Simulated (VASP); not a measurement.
System: GeH4, in a box.

```
Ge H
1.0
    12.80089    0.00000    0.00000
     0.00000   13.30089    0.00000
     0.00000    0.00000   13.80089
Ge H
1 4
Direct
  0.50288 0.50483 0.50080
  0.40439 0.46874 0.44778
  0.47788 0.52085 0.60845
  0.58924 0.42546 0.49074
  0.53997 0.60428 0.45614
```

Base run:

```yaml
Program: VASP 6.6.1
Functional: RPBE
Potentials_or_basis: VASP PAW PBE potentials, release 64 (Ge_d, H)
Cutoff: 410 eV
k_mesh: 1 × 1 × 1
Occupations: gaussian, width 0.005 eV
Spin: no spin polarisation
```

Its results: gap between the frontier levels 7.43 eV; largest force 0.041 eV/Å.

The run is repeated on the same cell with these changes: functional from RPBE to PBEsol. What comes out?

Gap between the frontier levels 7.48 eV; largest force 0.080 eV/Å.

Caveats: the PAW data sets were made with another functional, which shifts forces and pressure a little.

Wall-clock times with 5 atoms in the input: PBEsol single point, 3 min; RPBE single point, 13 min. They ran on one MPI rank of AMD EPYC 7R13 (Zen 3). Launch command: `mpirun -np 1 vasp_gam > vasp.out`. Each time covers all that its run computed. The hosts were shared, so the times are rough.
